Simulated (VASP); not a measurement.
A run of VASP 6.6.1 is set up as follows.

File INCAR:

```
PREC = Accurate
ENCUT = 580
EDIFF = 1E-8
ISMEAR = 0
SIGMA = 0.01
LREAL = F
LASPH = T
NELM = 120
ALGO = Normal
ISIF = 2
LWAVE = F
LCHARG = F
METAGGA = R2SCAN
LMIXTAU = T
LCALCEPS = T
GGA_COMPAT = F
```

Contents of KPOINTS:

```
Automatic mesh
0
Gamma
  8 8 8
```

File POSCAR:

```
ZrO2
1.0
    0.0000000000      2.6210549933      2.5196149172
    2.6210549933      0.0000000000      2.5196149172
    2.6210549933      2.6210549933      0.0000000000
Zr O
1 2
Direct
    0.0000000000      0.0000000000      0.0000000000
    0.2500000000      0.2500000000      0.2500000000
    0.7500000000      0.7500000000      0.7500000000
```

Potentials or basis: VASP PAW PBE potentials, release 64 (Zr_sv, O).

Run with:

```sh
$ cat potpaw_PBE.64/Zr_sv/POTCAR potpaw_PBE.64/O/POTCAR > POTCAR
$ mpirun -np 1 vasp_std > vasp.out
```

Question: Predict the electronic dielectric tensor (diagonal).

Answer: 5.48, 5.48, 5.22.

Question: Predict the Born charges (mean of the diagonal).

Answer: Zr +5.67; O -2.83 e.

Question: What does it give for the band gap on the k mesh?

Answer: 3.25 eV (least direct gap 3.73 eV).

Dipole moments of the cell (e·Å, modulo the quantum): ionic 0.000, 0.000, 0.000; electronic 0.000, 0.000, 0.008

Caveat: the cell differs from its parent crystal (epitaxial xy strain +3.0%). A k mesh can miss the band edges.

Time and hardware: the VASP run behind this (3 atoms in its input) needed 72 min of wall time on one MPI rank of Intel Xeon 6975P-C (Granite Rapids). The host was shared, so the time is rough.
